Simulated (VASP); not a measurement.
# CdI2 in VASP: single point with revPBE+D3(BJ)

Aim: the single point of CdI2 with revPBE+D3(BJ).

Everything below comes from runs of VASP 6.6.1. Logs are shortened: lines on timing, memory, paths and dates and some standing lists are left out, and cuts for length are marked.

## Step 1: The cell of the first run

The cell holds a slab with vacuum, 3 atoms: a = 4.165 Å, b = 4.165 Å, c = 28.680 Å, α = 90.00°, β = 90.00°, γ = 120.00°.

## Step 2: Single point, revPBE+D3(BJ)

Input file INCAR:

```
PREC = Accurate
ENCUT = 400
EDIFF = 1E-6
ISMEAR = 0
SIGMA = 0.04
LREAL = F
LASPH = T
NELM = 120
ALGO = Normal
ISIF = 2
LWAVE = F
LCHARG = F
LDIPOL = T
IDIPOL = 3
DIPOL = 0.5 0.5 0.327
GGA = RE
IVDW = 12
NBANDS = 20
GGA_COMPAT = F
NELMDL = -8
```

Input file KPOINTS:

```
Automatic mesh
0
Gamma
  12 12 1
```

Input file POSCAR:

```
CdI2
1.0
    4.1649046593      0.0000000000      0.0000000000
   -2.0824523297      3.6069132393      0.0000000000
    0.0000000000      0.0000000000     28.6800000000
I Cd
2 1
Direct
    0.3333333333      0.6666666667      0.2650616157
    0.6666666667      0.3333333333      0.3887664504
    0.0000000000      0.0000000000      0.3271163415
```

Potentials or basis: VASP PAW PBE potentials, release 64 (I, Cd).

Started as:

```
> cat potpaw_PBE.64/I/POTCAR potpaw_PBE.64/Cd/POTCAR > POTCAR
> mpirun -np 1 vasp_std > vasp.out
```

OUTCAR:

```text
PREC = Accurate
   ENCUT = 400
   EDIFF = 1E-6
   ISMEAR = 0
   LREAL = F
   LASPH = T
   NELM = 120
   ISIF = 2
   GGA = RE
   IVDW = 12
   NELMDL = -8
 IVDW          = 12

 ion  position               nearest neighbor table
   1  0.333  0.667  0.265-   3 2.99   3 2.99   3 2.99
   2  0.667  0.333  0.389-   3 2.98   3 2.98   3 2.98
   3  0.000  0.000  0.327-   2 2.98   2 2.98   2 2.98   1 2.99   1 2.99   1 2.99

  LATTYP: Found a hexagonal cell.
 ALAT       =     4.1649046593
 C/A-ratio  =     6.8861120112

  Lattice vectors:

 A1 = (   4.1649046593,   0.0000000000,   0.0000000000)
 A2 = (  -2.0824523297,   3.6069132393,   0.0000000000)
 A3 = (   0.0000000000,   0.0000000000,  28.6800000000)

Analysis of symmetry for initial positions (statically):
=====================================================================
 Subroutine PRICEL returns:
 Original cell was already a primitive cell.

 Routine SETGRP: Setting up the symmetry group for a
 hexagonal supercell.

 Subroutine GETGRP returns: Found  6 space group operations
 (whereof  6 operations were pure point group operations)
 out of a pool of 24 trial point group operations.

The static configuration has the point symmetry C_3v.

Analysis of symmetry for dynamics (positions and initial velocities):
=====================================================================
 Subroutine PRICEL returns:
 Original cell was already a primitive cell.

 Routine SETGRP: Setting up the symmetry group for a
 hexagonal supercell.

 Subroutine GETGRP returns: Found  6 space group operations
 (whereof  6 operations were pure point group operations)
 out of a pool of 24 trial point group operations.

The dynamic configuration has the point symmetry C_3v.

 Subroutine INISYM returns: Found  6 space group operations
 (whereof  6 operations are pure point group operations),
 and found     1 'primitive' translations

----------------------------------------------------------------------------------------

                                     Primitive cell

  volume of cell :     430.8439

  direct lattice vectors                    reciprocal lattice vectors
     4.164904659  0.000000000  0.000000000     0.240101535  0.138622686  0.000000000
    -2.082452330  3.606913239  0.000000000     0.000000000  0.277245371  0.000000000
     0.000000000  0.000000000 28.680000000     0.000000000  0.000000000  0.034867503

  length of vectors
     4.164904659  4.164904659 28.680000000     0.277245371  0.277245371  0.034867503

  position of ions in fractional coordinates (direct lattice)
     0.333333333  0.666666667  0.265061616
     0.666666667  0.333333333  0.388766450
     0.000000000  0.000000000  0.327116342

  ion indices of the primitive-cell ions
   primitive index   ion index
                 1           1
                 2           2
                 3           3

----------------------------------------------------------------------------------------

 KPOINTS: Automatic mesh

Automatic generation of k-mesh.
 Grid dimensions read from file:
 generate k-points for:   12   12    1

 Generating k-lattice:

  Cartesian coordinates                     Fractional coordinates (reciprocal lattice)
     0.020008461  0.011551890  0.000000000     0.083333333  0.000000000  0.000000000
     0.000000000  0.023103781  0.000000000     0.000000000  0.083333333  0.000000000
     0.000000000  0.000000000  0.034867503     0.000000000  0.000000000  1.000000000

  Length of vectors
     0.023103781  0.023103781  0.034867503

  Shift w.r.t. Gamma in fractional coordinates (k-lattice)
     0.000000000  0.000000000  0.000000000

 Subroutine IBZKPT returns following result:
 ===========================================

 Found     19 irreducible k-points:

 Following reciprocal coordinates:
            Coordinates               Weight
  0.000000  0.000000  0.000000      1.000000
  0.083333 -0.000000  0.000000      6.000000
  0.166667 -0.000000  0.000000      6.000000
  0.250000  0.000000  0.000000      6.000000
  0.333333 -0.000000  0.000000      6.000000
  0.416667  0.000000  0.000000      6.000000
[... 11 lines left out ...]
  0.333333  0.250000  0.000000     12.000000
  0.333333  0.333333  0.000000      2.000000
   k-points           NKPTS =     19   k-points in BZ     NKDIM =     19   number of bands    NBANDS=     20
   number of dos      NEDOS =    301   number of ions     NIONS =      3
   total plane-waves  NPLWV = 150528
   dimension x,y,z NGX =    28 NGY =   28 NGZ =  192
   dimension x,y,z NGXF=    56 NGYF=   56 NGZF=  384
   ions per type =               2   1
   NGX,Y,Z   is equivalent  to a cutoff of  11.18, 11.18, 11.13 a.u.
   NGXF,Y,Z  is equivalent  to a cutoff of  22.35, 22.35, 22.26 a.u.
 SYSTEM =  unknown system
   PREC   = accura    normal or accurate (medium, high low for compatibility)
   ISTART =      0    job   : 0-new  1-cont  2-samecut
   ICHARG =      2    charge: 1-file 2-atom 10-const
   ISPIN  =      1    spin polarized calculation?
   LNONCOLLINEAR =      F non collinear calculations
   LSORBIT =      F    spin-orbit coupling
   LASPH  =      T    aspherical Exc in radial PAW
   ENCUT  =  400.0 eV  29.40 Ry    5.42 a.u.   6.79  6.79 46.77*2*pi/ulx,y,z
   NELM   =    120;   NELMIN=  2; NELMDL= -8     # of ELM steps
   EDIFF  = 0.1E-05   stopping-criterion for ELM
   LREAL  =      F    real-space projection
   EDIFFG = 0.1E-04   stopping-criterion for IOM
   NSW    =      0    number of steps for IOM
   IBRION =     -1    ionic relax: 0-MD 1-quasi-New 2-CG
   NFREE  =      0    steps in history (QN), initial steepest desc. (CG)
   ISIF   =      2    stress and relaxation
   ISYM   =      2    0-nonsym 1-usesym 2-fastsym
   POTIM  = 0.5000    time-step for ionic-motion
   TEBEG  =    0.0;   TEEND  =   0.0 temperature during run
   PSTRESS=    0.0 pullay stress
   NELECT =      26.0000    total number of electrons
   NUPDOWN=      -1.0000    fix difference up-down
   EMIN   =  10.00;   EMAX   =-10.00  energy-range for DOS
   EFERMI =   0.00;   METHOD = LEGACY
   ISMEAR =     0;   SIGMA  =   0.04  broadening in eV -4-tet -1-fermi 0-gaus
   EFERMI_NEDOS =   21; number of points for ismear=-14 and -15
   IALGO  =     38    algorithm
   IMIX   =      4    mixing-type and parameters
     AMIX     =   0.40;   BMIX     =  1.00
     AMIX_MAG =   1.60;   BMIX_MAG =  1.00
  volume/ion in A,a.u.               =     143.61       969.16
  Fermi-wavevector in a.u.,A,eV,Ry     =   0.642134  1.213458  5.610181  0.412337
  Thomas-Fermi vector in A             =   1.708704
   LORBIT       =      0    0 simple, 1 ext, 2 COOP (PROOUT), +10 PAW based schemes
   GGA     = RE    functional components
   LHFCALC =     F    Hartree Fock is set to
   AEXX    =    0.0000 exact exchange contribution
   IVDW    =    12    specifies the selected vdW correction
   LEPSILON=     F    determine dielectric tensor
   LRPA    =     F    only Hartree local field effects (RPA)
 non-spin polarized calculation
 Gauss-broadening in eV      SIGMA  =   0.04
  energy-cutoff  :      400.00
  volume of cell :      430.84
 maximum number of plane-waves:      7858
 NGX is ok and might be reduce to    28
   NGX = 13   NGY = 13   NGZ = 93

 number of electron      25.9999989 magnetization

 dipolmoment           0.000000      0.000000     -0.002236 electrons x Angstroem

 Free energy of the ion-electron system (eV)
  ---------------------------------------------------
  ext. energy  EPLUGINS =         0.00000000
  ---------------------------------------------------
  free energy    TOTEN  =        -4.71775343 eV

  energy without entropy =       -4.71775343  energy(sigma->0) =       -4.71775343

 E-fermi :  -3.7764     XC(G=0):  -2.4456

 val. band max:       -4.0129558602   @ k =   0.0000   0.0000   0.0000
 cond. band min:      -1.6112925214   @ k =   0.5000   0.0000   0.0000
 fundamental gap:      2.4016633388
 Fermi energy:        -3.7764143695

 k-point     1 :       0.0000    0.0000    0.0000
  band No.  band energies     occupation
      1     -16.1056      2.00000
      2     -15.6372      2.00000
      3     -11.6758      2.00000
      4     -11.6758      2.00000
      5     -11.5659      2.00000
      6     -11.4854      2.00000
[... 12 lines left out ...]
     19       2.4558      0.00000
     20       2.5193      0.00000

 k-point     2 :       0.0833   -0.0000    0.0000
  band No.  band energies     occupation
      1     -16.0700      2.00000
      2     -15.6245      2.00000
      3     -11.6697      2.00000
      4     -11.6632      2.00000
      5     -11.5584      2.00000
      6     -11.4872      2.00000
[... 12 lines left out ...]
     19       2.3903      0.00000
     20       2.5918      0.00000

 k-point     3 :       0.1667   -0.0000    0.0000
  band No.  band energies     occupation
      1     -15.9693      2.00000
      2     -15.5897      2.00000
      3     -11.6554      2.00000
      4     -11.6291      2.00000
      5     -11.5365      2.00000
      6     -11.4905      2.00000
[... 12 lines left out ...]
     19       2.5862      0.00000
     20       2.8201      0.00000

 k-point     4 :       0.2500    0.0000    0.0000
  band No.  band energies     occupation
      1     -15.8237      2.00000
      2     -15.5415      2.00000
      3     -11.6425      2.00000
      4     -11.5933      2.00000
      5     -11.5022      2.00000
      6     -11.4812      2.00000
[... 314 lines left out ...]
 k-point    18 :       0.3333    0.2500    0.0000
  band No.  band energies     occupation
      1     -15.4520      2.00000
      2     -15.4120      2.00000
      3     -11.5541      2.00000
      4     -11.5317      2.00000
      5     -11.4717      2.00000
      6     -11.4432      2.00000
[... 12 lines left out ...]
     19       4.1501      0.00000
     20       4.2416      0.00000

 k-point    19 :       0.3333    0.3333    0.0000
  band No.  band energies     occupation
      1     -15.4354      2.00000
      2     -15.3990      2.00000
      3     -11.5219      2.00000
      4     -11.5193      2.00000
      5     -11.4570      2.00000
      6     -11.4440      2.00000
[... 12 lines left out ...]
     19       4.3797      0.00000
     20       4.4695      0.00000

------------------------ aborting loop because EDIFF is reached ----------------------------------------

 vacuum level on the upper side and lower side of the slab       (xc-potential included)        -0.152        -0.126

 Edisp (eV)   -1.52239

 E8    (eV) :    -1.1120

  FORCE on cell =-STRESS in cart. coord.  units (eV):
  Direction    XX          YY          ZZ          XY          YZ          ZX
  --------------------------------------------------------------------------------------
  -------------------------------------------------------------------------------------
  Total       0.56312     0.56312     0.06698    -0.00000     0.00000     0.00000
  in kB       2.09408     2.09408     0.24907    -0.00000     0.00000     0.00000
  external pressure =        1.48 kB  Pullay stress =        0.00 kB

 VOLUME and BASIS-vectors are now :
 -----------------------------------------------------------------------------
  energy-cutoff  :      400.00
  volume of cell :      430.84
      direct lattice vectors                 reciprocal lattice vectors
     4.164904659  0.000000000  0.000000000     0.240101535  0.138622686  0.000000000
    -2.082452330  3.606913239  0.000000000     0.000000000  0.277245371  0.000000000
     0.000000000  0.000000000 28.680000000     0.000000000  0.000000000  0.034867503

 POSITION                                       TOTAL-FORCE (eV/Angst)
 -----------------------------------------------------------------------------------
     -0.00000      2.40461      7.60197        -0.000000     -0.000000     -0.040843
      2.08245      1.20230     11.14982         0.000000      0.000000      0.080627
      0.00000      0.00000      9.38170         0.000000      0.000000     -0.039784
 -----------------------------------------------------------------------------------
    total drift:                                0.000000      0.000000      0.000540

  FREE ENERGIE OF THE ION-ELECTRON SYSTEM (eV)
  ---------------------------------------------------
  free  energy   TOTEN  =        -6.2401476849 eV

  energy  without entropy=       -6.2401476849  energy(sigma->0) =       -6.24014768

 vacuum level on the upper side and lower side of the slab         1.882         1.908
```

Wall time 5.1 min (1 thread of Intel Xeon (Emerald Rapids), shared host); peak memory 0.42 GiB.

Results:

```yaml
Free_energy: -6.2401 eV
Largest_force: 0.081 eV/Å
Band_gap_on_the_k_mesh: 2.40 eV (least direct gap 2.70 eV)
Dispersion_energy_per_atom: -0.507 eV
```

Forces in eV/Å, atoms in the order of the input:
```
I    0.000  0.000 -0.041
I    0.000  0.000  0.081
Cd   0.000  0.000 -0.040
```

Caveat: the PAW data sets were made with another functional, which shifts forces and pressure a little; spin-orbit coupling is left out, which moves the levels of the heavy elements.
